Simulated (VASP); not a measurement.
# Si20H8CO in VASP: further runs

The runs below take Si20H8CO through single point, with PBE.

Program: VASP 6.6.1. These are calculated values, not measurements. Logs are shortened: lines on timing, memory, paths and dates and some standing lists are left out, and cuts for length are marked.

## 1. The cell of the first run

The cell holds a slab with vacuum, 30 atoms: a = 7.679 Å, b = 7.679 Å, c = 19.256 Å, α = 90.00°, β = 90.00°, γ = 90.00°.

## 2. Single point, PBE

Contents of INCAR:

```
SYSTEM = Si20H8CO
PREC = Accurate
ENCUT = 520
EDIFF = 1E-6
ISMEAR = -1
SIGMA = 0.02
LREAL = .FALSE.
LASPH = .TRUE.
NELM = 120
ALGO = Normal
ISIF = 2
LWAVE = .FALSE.
LCHARG = .FALSE.
GGA = PE
NBANDS = 70
GGA_COMPAT = .FALSE.
NELMDL = -8
```

Contents of KPOINTS:

```
Automatic mesh
0
G
  1 1 1
  0 0 0
```

Contents of POSCAR:

```
Si20H8CO
1.0
    7.6791800000      0.0000000000      0.0000000000
    0.0000000000      7.6791800000      0.0000000000
    0.0000000000      0.0000000000     19.2555000000
H Si C O
8 20 1 1
Direct
    0.4093926695      0.0000000000      0.0519332139
    0.0906086327      0.0000000000      0.0519332139
    0.9093939718      0.0000000000      0.0519332139
    0.5906099349      0.0000000000      0.0519332139
    0.4093926695      0.5000013022      0.0519332139
    0.0906086327      0.5000013022      0.0519332139
    0.9093939718      0.5000013022      0.0519332139
    0.5906099349      0.5000013022      0.0519332139
    0.2500006511      0.0000000000      0.0968814105
    0.7500019533      0.0000000000      0.0968814105
    0.2500006511      0.5000013022      0.0968814105
    0.7500019533      0.5000013022      0.0968814105
    0.2727114093      0.2611997635      0.1651008803
    0.7419542191      0.2511856735      0.1644465218
    0.2533473626      0.7526715092      0.1682428397
    0.7401180855      0.7539086205      0.1762717146
    0.0191036022      0.2809935436      0.2308691023
    0.4973708130      0.2985735456      0.2329879775
   -0.0012631557      0.7430611081      0.2383838384
    0.5105102368      0.7709677335      0.2477681701
   -0.0300162257     -0.0106000901      0.3039131677
    0.4626796090      0.0311752036      0.3195294851
    0.0001692889      0.4990246354      0.3239697749
    0.4282358273      0.5104451257      0.3051335982
    0.1999432231      0.1405749051      0.3449507933
    0.7391804854      0.0674290745      0.3955908701
    0.2051390904      0.4254881381      0.4079146218
    0.7096721265      0.3963183569      0.3569006258
    0.7919204915      0.4426253845      0.4361195503
    0.8635557442      0.4191593373      0.4852691439
```

Potentials or basis: VASP PAW PBE potentials, release 64 (H, Si, C, O).

Started as:

```
$ cat potpaw_PBE.64/H/POTCAR potpaw_PBE.64/Si/POTCAR potpaw_PBE.64/C/POTCAR potpaw_PBE.64/O/POTCAR > POTCAR
$ mpirun -np 1 vasp_gam > vasp.out
```

OUTCAR:

```text
SYSTEM = Si20H8CO
   PREC = Accurate
   ENCUT = 520
   EDIFF = 1E-6
   ISMEAR = -1
   LREAL = .FALSE.
   LASPH = .TRUE.
   NELM = 120
   ISIF = 2
   GGA = PE
   NELMDL = -8

 ion  position               nearest neighbor table
   1  0.409  0.000  0.052-   9 1.50
   2  0.091  0.000  0.052-   9 1.50
   3  0.909  0.000  0.052-  10 1.50
   4  0.591  0.000  0.052-  10 1.50
   5  0.409  0.500  0.052-  11 1.50
   6  0.091  0.500  0.052-  11 1.50
   7  0.909  0.500  0.052-  12 1.50
   8  0.591  0.500  0.052-  12 1.50
   9  0.250  0.000  0.097-   1 1.50   2 1.50  15 2.34  13 2.40
  10  0.750  0.000  0.097-   4 1.50   3 1.50  14 2.33  16 2.43
  11  0.250  0.500  0.097-   5 1.50   6 1.50  13 2.26  15 2.38
  12  0.750  0.500  0.097-   8 1.50   7 1.50  14 2.31  16 2.48
  13  0.273  0.261  0.165-  18 2.18  11 2.26  17 2.33   9 2.40
  14  0.742  0.251  0.164-  12 2.31  18 2.32  10 2.33  17 2.49
  15  0.253  0.753  0.168-   9 2.34  19 2.38  11 2.38  20 2.50
  16  0.740  0.754  0.176-  20 2.24  19 2.32  10 2.43  12 2.48
  17  0.019  0.281  0.231-  13 2.33  23 2.46  14 2.49  21 2.67  25 2.81
  18  0.497  0.299  0.233-  13 2.18  24 2.20  14 2.32  22 2.66  28 2.99
  19  0.999  0.743  0.238-  21 2.28  16 2.32  15 2.38  23 2.50
  20  0.511  0.771  0.248-  16 2.24  24 2.37  22 2.46  15 2.50
  21  0.970  0.989  0.304-  25 2.26  19 2.28  26 2.57  17 2.67
  22  0.463  0.031  0.320-  25 2.24  20 2.46  26 2.59  18 2.66
  23  0.000  0.499  0.324-  27 2.33  28 2.45  17 2.46  19 2.50
  24  0.428  0.510  0.305-  18 2.20  20 2.37  28 2.54  27 2.70
  25  0.200  0.141  0.345-  22 2.24  21 2.26  27 2.50  17 2.81
  26  0.739  0.067  0.396-  21 2.57  22 2.59  28 2.64
  27  0.205  0.425  0.408-  23 2.33  25 2.50  24 2.70
  28  0.710  0.396  0.357-  29 1.69  23 2.45  24 2.54  26 2.64  18 2.99
  29  0.792  0.443  0.436-  30 1.11  28 1.69
  30  0.864  0.419  0.485-  29 1.11

  LATTYP: Found a simple tetragonal cell.
 ALAT       =     7.6791800000
 C/A-ratio  =     2.5074942898

  Lattice vectors:

 A1 = (   7.6791800000,   0.0000000000,   0.0000000000)
 A2 = (   0.0000000000,   7.6791800000,   0.0000000000)
 A3 = (   0.0000000000,   0.0000000000,  19.2555000000)

Analysis of symmetry for initial positions (statically):
=====================================================================
 Subroutine PRICEL returns:
 Original cell was already a primitive cell.

 Routine SETGRP: Setting up the symmetry group for a
 simple tetragonal supercell.

 Subroutine GETGRP returns: Found  1 space group operations
 (whereof  1 operations were pure point group operations)
 out of a pool of 16 trial point group operations.

The static configuration has the point symmetry C_1 .

Analysis of symmetry for dynamics (positions and initial velocities):
=====================================================================
 Subroutine PRICEL returns:
 Original cell was already a primitive cell.

 Routine SETGRP: Setting up the symmetry group for a
 simple tetragonal supercell.

 Subroutine GETGRP returns: Found  1 space group operations
 (whereof  1 operations were pure point group operations)
 out of a pool of 16 trial point group operations.

The dynamic configuration has the point symmetry C_1 .

 Subroutine INISYM returns: Found  1 space group operations
 (whereof  1 operations are pure point group operations),
 and found     1 'primitive' translations

----------------------------------------------------------------------------------------

                                     Primitive cell

  volume of cell :    1135.4931

  direct lattice vectors                    reciprocal lattice vectors
     7.679180000  0.000000000  0.000000000     0.130222237  0.000000000  0.000000000
     0.000000000  7.679180000  0.000000000     0.000000000  0.130222237  0.000000000
     0.000000000  0.000000000 19.255500000     0.000000000  0.000000000  0.051933214

  length of vectors
     7.679180000  7.679180000 19.255500000     0.130222237  0.130222237  0.051933214

  position of ions in fractional coordinates (direct lattice)
     0.409392670  0.000000000  0.051933214
     0.090608633  0.000000000  0.051933214
     0.909393972  0.000000000  0.051933214
     0.590609935  0.000000000  0.051933214
     0.409392670  0.500001302  0.051933214
     0.090608633  0.500001302  0.051933214
[... 22 lines left out ...]
     0.791920492  0.442625384  0.436119550
     0.863555744  0.419159337  0.485269144

  ion indices of the primitive-cell ions
   primitive index   ion index
                 1           1
                 2           2
                 3           3
                 4           4
                 5           5
                 6           6
[... 22 lines left out ...]
                29          29
                30          30

----------------------------------------------------------------------------------------

 KPOINTS: Automatic mesh

Automatic generation of k-mesh.
 Grid dimensions read from file:
 generate k-points for:    1    1    1

 Generating k-lattice:

  Cartesian coordinates                     Fractional coordinates (reciprocal lattice)
     0.130222237  0.000000000  0.000000000     1.000000000  0.000000000  0.000000000
     0.000000000  0.130222237  0.000000000     0.000000000  1.000000000  0.000000000
     0.000000000  0.000000000  0.051933214     0.000000000  0.000000000  1.000000000

  Length of vectors
     0.130222237  0.130222237  0.051933214

  Shift w.r.t. Gamma in fractional coordinates (k-lattice)
     0.000000000  0.000000000  0.000000000

 Subroutine IBZKPT returns following result:
 ===========================================

 Found      1 irreducible k-points:

 Following reciprocal coordinates:
            Coordinates               Weight
  0.000000  0.000000  0.000000      1.000000
   k-points           NKPTS =      1   k-points in BZ     NKDIM =      1   number of bands    NBANDS=     70
   number of dos      NEDOS =    301   number of ions     NIONS =     30
   total plane-waves  NPLWV = 518400
   dimension x,y,z NGX =    60 NGY =   60 NGZ =  144
   dimension x,y,z NGXF=   120 NGYF=  120 NGZF=  288
   ions per type =               8  20   1   1
   NGX,Y,Z   is equivalent  to a cutoff of  12.99, 12.99, 12.43 a.u.
   NGXF,Y,Z  is equivalent  to a cutoff of  25.98, 25.98, 24.87 a.u.
 SYSTEM =  Si20H8CO
   PREC   = accura    normal or accurate (medium, high low for compatibility)
   ISTART =      0    job   : 0-new  1-cont  2-samecut
   ICHARG =      2    charge: 1-file 2-atom 10-const
   ISPIN  =      1    spin polarized calculation?
   LNONCOLLINEAR =      F non collinear calculations
   LSORBIT =      F    spin-orbit coupling
   LASPH  =      T    aspherical Exc in radial PAW
   ENCUT  =  520.0 eV  38.22 Ry    6.18 a.u.  14.28 14.28 35.80*2*pi/ulx,y,z
   NELM   =    120;   NELMIN=  2; NELMDL= -8     # of ELM steps
   EDIFF  = 0.1E-05   stopping-criterion for ELM
   LREAL  =      F    real-space projection
   EDIFFG = 0.1E-04   stopping-criterion for IOM
   NSW    =      0    number of steps for IOM
   IBRION =     -1    ionic relax: 0-MD 1-quasi-New 2-CG
   NFREE  =      0    steps in history (QN), initial steepest desc. (CG)
   ISIF   =      2    stress and relaxation
   ISYM   =      2    0-nonsym 1-usesym 2-fastsym
   POTIM  = 0.5000    time-step for ionic-motion
   TEBEG  =    0.0;   TEEND  =   0.0 temperature during run
   PSTRESS=    0.0 pullay stress
   NELECT =      98.0000    total number of electrons
   NUPDOWN=      -1.0000    fix difference up-down
   EMIN   =  10.00;   EMAX   =-10.00  energy-range for DOS
   EFERMI =   0.00;   METHOD = LEGACY
   ISMEAR =    -1;   SIGMA  =   0.02  broadening in eV -4-tet -1-fermi 0-gaus
   EFERMI_NEDOS =   21; number of points for ismear=-14 and -15
   IALGO  =     38    algorithm
   IMIX   =      4    mixing-type and parameters
     AMIX     =   0.40;   BMIX     =  1.00
     AMIX_MAG =   1.60;   BMIX_MAG =  1.00
  volume/ion in A,a.u.               =      37.85       255.42
  Fermi-wavevector in a.u.,A,eV,Ry     =   0.723472  1.367165  7.121459  0.523412
  Thomas-Fermi vector in A             =   1.813698
   LORBIT       =      0    0 simple, 1 ext, 2 COOP (PROOUT), +10 PAW based schemes
   GGA     = PE    functional components
   LHFCALC =     F    Hartree Fock is set to
   AEXX    =    0.0000 exact exchange contribution
   IVDW    =     0    specifies the selected vdW correction
   LEPSILON=     F    determine dielectric tensor
   LRPA    =     F    only Hartree local field effects (RPA)
 non-spin polarized calculation
  energy-cutoff  :      520.00
  volume of cell :     1135.49
 maximum number of plane-waves:     15256
 NGX is ok and might be reduce to    60

 number of electron      97.9999998 magnetization

 Free energy of the ion-electron system (eV)
  ---------------------------------------------------
  ext. energy  EPLUGINS =         0.00000000
  ---------------------------------------------------
  free energy    TOTEN  =      -134.13378607 eV

  energy without entropy =     -134.13378606  energy(sigma->0) =     -134.13378607

 E-fermi :  -0.5082     XC(G=0):  -4.5215

 val. band max:       -0.8872688549   @ k =   0.0000   0.0000   0.0000
 cond. band min:      -0.1291621965   @ k =   0.0000   0.0000   0.0000
 fundamental gap:      0.7581066585
 Fermi energy:        -0.5081748627

 k-point     1 :       0.0000    0.0000    0.0000
  band No.  band energies     occupation
      1     -25.7722      2.00000
      2     -12.6762      2.00000
      3     -11.9716      2.00000
      4     -10.8556      2.00000
      5     -10.5630      2.00000
      6     -10.3031      2.00000
[... 53 lines left out ...]
     60       1.7212      0.00000
     61       1.7469      0.00000
 [bands above 61 left out]

------------------------ aborting loop because EDIFF is reached ----------------------------------------

  FORCE on cell =-STRESS in cart. coord.  units (eV):
  Direction    XX          YY          ZZ          XY          YZ          ZX
  --------------------------------------------------------------------------------------
  -------------------------------------------------------------------------------------
  Total       32.7628223      6.3068849      0.9473143      0.7331206      2.8340815      6.5119125
  in kB       46.2282437      8.8989956      1.3366576      1.0344310      3.9988805      9.1882890
  external PRESSURE =      18.8212989 kB  Pullay stress =       0.0000000 kB

 VOLUME and BASIS-vectors are now :
 -----------------------------------------------------------------------------
  energy-cutoff  :      520.00
  volume of cell :     1135.49
      direct lattice vectors                 reciprocal lattice vectors
     7.679180000  0.000000000  0.000000000     0.130222237  0.000000000  0.000000000
     0.000000000  7.679180000  0.000000000     0.000000000  0.130222237  0.000000000
     0.000000000  0.000000000 19.255500000     0.000000000  0.000000000  0.051933214

 POSITION                                       TOTAL-FORCE (eV/Angst)
 -----------------------------------------------------------------------------------
      3.14380      0.00000      1.00000        -0.978772     -0.126995      0.065412
      0.69580      0.00000      1.00000         0.963809      0.112138      0.107584
      6.98340      0.00000      1.00000        -0.908619     -0.030820      0.249634
      4.53540      0.00000      1.00000         0.927226     -0.103880      0.103967
      3.14380      3.83960      1.00000        -0.892944      0.165162     -0.053691
      0.69580      3.83960      1.00000         0.920868      0.036107      0.063020
[... 22 lines left out ...]
      6.08130      3.39900      8.39770        -2.918503      0.893213     -3.291423
      6.63140      3.21880      9.34410         3.966874     -0.327328      7.050137
 -----------------------------------------------------------------------------------
    total drift:                                0.000470     -0.000407     -0.000692

  FREE ENERGIE OF THE ION-ELECTRON SYSTEM (eV)
  ---------------------------------------------------
  free  energy   TOTEN  =      -134.1337860725 eV

  energy  without entropy=     -134.1337860631  energy(sigma->0) =     -134.13378607
```

Wall time 5.1 min (1 thread of Intel Xeon 8481C, shared host); peak memory 1 GiB.

Results:

| Item | Value |
| --- | --- |
| Free energy | -134.1338 eV |
| Largest force | 8.096 eV/Å |

Forces in eV/Å, atoms in the order of the input:
```
H   -0.979 -0.127  0.065
H    0.964  0.112  0.108
H   -0.909 -0.031  0.250
H    0.927 -0.104  0.104
H   -0.893  0.165 -0.054
H    0.921  0.036  0.063
H   -0.920  0.211  0.159
H    0.870  0.046  0.060
Si   0.066  0.405  0.269
Si  -0.340 -0.237  0.445
Si   0.153  0.769 -0.346
Si  -0.321  0.481  0.437
Si  -1.634 -1.058 -0.885
Si   1.404  0.304  0.433
Si   0.391 -0.137  0.334
Si   1.233 -0.504 -1.383
Si  -0.620 -0.761  0.698
Si   1.052 -2.506  0.281
Si   0.171 -0.703  0.749
Si  -2.438 -0.064  0.716
Si  -0.837  1.640  0.855
Si   1.658  0.467 -0.865
Si  -0.907  0.024 -1.929
Si   0.713  1.319  1.528
Si   0.024  0.285 -0.280
Si  -0.845  0.115 -1.412
Si   1.128 -0.087 -0.961
Si  -1.082 -0.628 -3.197
C   -2.919  0.893 -3.291
O    3.967 -0.327  7.050
```

Levels at points of the mesh, in eV from the Fermi level:
| k point | band 46 | band 47 | band 48 | band 49 | band 50 | band 51 | band 52 | band 53 |
| --- | --- | --- | --- | --- | --- | --- | --- | --- |
| (0.00, 0.00, 0.00) | -0.85 | -0.81 | -0.70 | -0.38 | 0.38 | 0.87 | 1.00 | 1.08 |

Caveat: the k points lie up to 0.82 Å⁻¹ apart, too coarse for converged energies, forces and pressures; the atoms stand as in a frame of molecular dynamics; there is no dipole correction, which matters where the two faces differ.

## 3. Single point, PBE

Contents of INCAR:

```
SYSTEM = Si20H8CO
PREC = Accurate
ENCUT = 520
EDIFF = 1E-6
ISMEAR = -1
SIGMA = 0.02
LREAL = .False.
LASPH = .True.
NELM = 120
ALGO = Normal
ISIF = 2
LWAVE = .False.
LCHARG = .False.
GGA = PE
NBANDS = 70
GGA_COMPAT = .False.
NELMDL = -8
```

Contents of KPOINTS:

```
Automatic mesh
0
Gamma
  1 1 1
  0 0 0
```

Contents of POSCAR:

```
Si20H8CO
1.0
    7.6791800000      0.0000000000      0.0000000000
    0.0000000000      7.6791800000      0.0000000000
    0.0000000000      0.0000000000     19.2555000000
H Si C O
8 20 1 1
Direct
    0.4093926695      0.0000000000      0.0519332139
    0.0906086327      0.0000000000      0.0519332139
    0.9093939718      0.0000000000      0.0519332139
    0.5906099349      0.0000000000      0.0519332139
    0.4093926695      0.5000013022      0.0519332139
    0.0906086327      0.5000013022      0.0519332139
    0.9093939718      0.5000013022      0.0519332139
    0.5906099349      0.5000013022      0.0519332139
    0.2500006511      0.0000000000      0.0968814105
    0.7500019533      0.0000000000      0.0968814105
    0.2500006511      0.5000013022      0.0968814105
    0.7500019533      0.5000013022      0.0968814105
    0.2707710980      0.2628666082      0.1736231207
    0.8079248045      0.2375904719      0.1699929890
    0.2347255827      0.7270567951      0.1797356599
    0.7544425316      0.7457957751      0.1738152736
    0.0627801406      0.2113246466      0.2579782400
    0.5310593058      0.2491802510      0.2323180390
   -0.0120195125      0.7333986181      0.2383630651
    0.4948965905      0.7293356843      0.2563319571
   -0.0341963595     -0.0436244495      0.3247279998
    0.4241598712      0.0045968450      0.3193944587
   -0.0246250251      0.4688781875      0.2975721223
    0.4739308103      0.4597496087      0.3157591338
    0.1873767772      0.1438434833      0.3734205811
    0.7189830164      0.0394703601      0.3999013269
    0.2206225144      0.4890886787      0.3786866090
    0.7324479957      0.3396195948      0.3582664693
    0.7979628033      0.3441903953      0.4690036613
    0.9089251717      0.3616011085      0.5086702501
```

Potentials or basis: VASP PAW PBE potentials, release 64 (H, Si, C, O).

Started as:

```
$ cat potpaw_PBE.64/H/POTCAR potpaw_PBE.64/Si/POTCAR potpaw_PBE.64/C/POTCAR potpaw_PBE.64/O/POTCAR > POTCAR
$ mpirun -np 1 vasp_gam > vasp.out
```

It took 3.6 min on 1 thread of Intel Xeon (Emerald Rapids), shared host; peak memory 0.99 GiB.

It converged, with:

```yaml
Free_energy: -133.4184 eV
Largest_force: 3.011 eV/Å
```

Forces in eV/Å, atoms in the order of the input:
```
H   -0.899 -0.221  0.150
H    0.924  0.059  0.189
H   -0.940 -0.304 -0.048
H    0.840  0.133  0.131
H   -1.019  0.125  0.203
H    0.942 -0.101  0.104
H   -0.994  0.247  0.001
H    0.969 -0.273  0.348
Si  -0.012 -0.147  1.511
Si   0.294 -0.475  0.573
Si  -0.394 -0.097  0.611
Si   0.898 -0.450  0.958
Si   0.551 -1.196 -1.613
Si  -1.191  0.096 -0.173
Si   2.167  1.246 -1.387
Si  -2.698  0.646 -1.172
Si  -0.607 -0.010 -1.293
Si   0.539 -1.501  0.757
Si   0.149 -0.347  1.447
Si  -0.420  0.671 -0.490
Si  -0.696  0.846  0.688
Si   1.863  0.277 -0.945
Si  -0.087  0.416  1.253
Si   0.403  1.217 -0.188
Si   0.599 -0.254 -0.621
Si  -0.764 -0.289 -1.318
Si  -0.575 -0.981  0.535
Si   0.153  0.213  0.628
C   -0.611  0.483 -1.580
O    0.615 -0.028  0.741
```

Levels at points of the mesh, in eV from the Fermi level:
```tsv
k point	band 45	band 46	band 47	band 48	band 49	band 50	band 51	band 52	band 53	band 54
(0.00, 0.00, 0.00)	-0.73	-0.56	-0.42	-0.36	-0.25	0.25	0.61	0.74	1.10	1.24
```

Caveat: the k points lie up to 0.82 Å⁻¹ apart, too coarse for converged energies, forces and pressures; the atoms stand as in a frame of molecular dynamics; there is no dipole correction, which matters where the two faces differ.
